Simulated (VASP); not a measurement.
Wanted: the native input for a VASP 6.6.1 run.

- Task: single point
- Functional: PBEsol
- Potentials or basis: VASP PAW PBE potentials, release 64 (Sc_sv, H, O)
- Cutoff: 520 eV
- k mesh: 9 × 9 × 9
- Occupations: gaussian, width 0.05 eV
- Spin: no spin polarisation
- Dipole correction: no
- Further INCAR settings: ALGO = Normal; EDIFF = 1e-07; NBANDS = 20

The structure of ScHO2 lies in POSCAR:

```
ScHO2
1.0
    1.6165890435      0.9333381194      4.5309241552
   -1.6165890435      0.9333381194      4.5309241552
    0.0000000000     -1.8666762389      4.5309241552
Sc H O
1 1 2
Direct
   -0.0486214567      0.0049496971      0.0245581004
    0.5000000000      0.5000000000      0.5000000000
    0.5897010000      0.5897010000      0.5897010000
    0.4102990000      0.4102990000      0.4102990000
```

This cell differs from its parent crystal: all Sc atoms moved -0.150 Å, as atom 1 along Cartesian [1 1 1].

These files were run (other wordings do the same):

INCAR

```
PREC = Accurate ; ENCUT = 520
EDIFF = 1E-7 ; ISMEAR = 0
SIGMA = 0.05 ; LREAL = False
LASPH = True ; NELM = 100
ALGO = Normal ; ISIF = 2
LWAVE = False ; LCHARG = False
GGA = PS ; NBANDS = 20
```

KPOINTS

```
Automatic mesh
0
Gamma
  9 9 9
```

Potentials or basis: VASP PAW PBE potentials, release 64 (Sc_sv, H, O).

Run with:

```console
$ cat potpaw_PBE.64/Sc_sv/POTCAR potpaw_PBE.64/H/POTCAR potpaw_PBE.64/O/POTCAR > POTCAR
$ mpirun -np 1 vasp_std > vasp.out
```

It gave:

- Pressure: -3.4 GPa
- Largest force: 1.473 eV/Å
- Band gap on the k mesh: 4.01 eV (least direct gap 4.42 eV)

Caveat: the cell differs from its parent crystal (all Sc atoms moved -0.150 Å, as atom 1 along Cartesian [1 1 1]); the cell stands under tension; the PAW data sets were made with another functional, which shifts forces and pressure a little.

Wall time 4.9 min on 1 thread of AMD EPYC 9R45 96-Core Processor (Zen 5), with other jobs on the host, peak memory 0.4 GiB.
